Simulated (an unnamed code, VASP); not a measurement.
VN2 in VASP and in the unnamed code

Contents of INCAR:

```
SYSTEM = VN2
  PREC = Accurate
  ENCUT = 520
  EDIFF = 1E-7
  ISMEAR = 0
  SIGMA = 0.15
  LREAL = .False.
  LASPH = .True.
  NELM = 60
  ALGO = Normal
  ISIF = 2
  LWAVE = .False.
  LCHARG = .True.
  GGA = PE
  LELF = .True.
  LVHAR = .True.
  NBANDS = 32
```

KPOINTS

```
Automatic mesh
0
Gamma
  16 16 16
  0 0 0
```

Contents of POSCAR:

```
VN2
1.0
   -2.1533489894      2.1533489894      2.4221350486
    2.1533489894     -2.1533489894      2.4221350486
    2.1533489894      2.1533489894     -2.4221350486
V N
2 4
Direct
    0.2500000000      0.2500000000      0.0000000000
    0.7500000000      0.7500000000      0.0000000000
    0.1135731475      0.6135731475      0.7271462950
    0.6135731475      0.8864268525      0.5000000000
    0.8864268525      0.3864268525      0.2728537050
    0.3864268525      0.1135731475      0.5000000000
```

Input for the unnamed code:

```yaml
crystal:
  lattice:
    - [-2.1533489894, 2.1533489894, 2.4221350486]
    - [2.1533489894, -2.1533489894, 2.4221350486]
    - [2.1533489894, 2.1533489894, -2.4221350486]
  atoms:
    - { symbol: V, position: [0.25, 0.25, 0.0] }
    - { symbol: V, position: [0.75, 0.75, 0.0] }
    - { symbol: "N", position: [0.1135731475, 0.6135731475, 0.727146295] }
    - { symbol: "N", position: [0.6135731475, 0.8864268525, 0.5] }
    - { symbol: "N", position: [0.8864268525, 0.3864268525, 0.272853705] }
    - { symbol: "N", position: [0.3864268525, 0.1135731475, 0.5] }
basis:
  ecutwfc: 420
kpoints:
  mp_grid: { grid: [16, 16, 16] }
hamiltonian:
  xc: pbe
scf:
  occupations: { method: gaussian, width: 0.15 }
output:
  forces: true
  stress: true
  eigenvalues: true
```

Change from the starting cell: strain +0.000 along x and y, -0.025 along z, atoms carried along.

Alike in both runs: task single point; functional PBE; k mesh 16 × 16 × 16; occupations gaussian, width 0.15 eV; no spin polarisation.

|  | VASP | unnamed code |
| --- | --- | --- |
| version | VASP 6.6.1 | unnamed code |
| potentials or method | VASP PAW PBE potentials, release 64 (V_sv, N) | scalar-relativistic, plane waves, PAW |
| plane-wave cutoff (eV) | 520 | 420 |
| valence electrons in the cell | 46 | 46 |

|  | VASP | unnamed code | unnamed code less VASP |
| --- | --- | --- | --- |
| gap on the k mesh at the Fermi level (eV) | none | none | - |
| pressure (GPa) | 8.8 | 8.0 | -0.78 |
| traceless stress, the component that is largest in VASP (GPa) | 8.75 | 8.91 | +0.156 |
| rms of the force components (eV/Å) | 0.070 | 0.050 | -0.0198 |

Atom by atom the forces differ by 0.020 eV/Å (rms over components). A gap of «none» marks a metal or a gap that the smearing closes. The functional is the same, so the differences come from potentials, cutoffs and numerics.

Cost of the runs:

- unnamed code: 6 s of wall time on 2 threads of an Intel Xeon 6975P-C (Granite Rapids), started by `dft run input.yaml --threads 2 --pin off --max-ram 5120MiB --backend cpu --events-out ev --progress --plain --runs-dir out`.

Each time is that of a single run on a shared host, so it is rough. A time includes anything else that the run computed. The unnamed code was a development build.
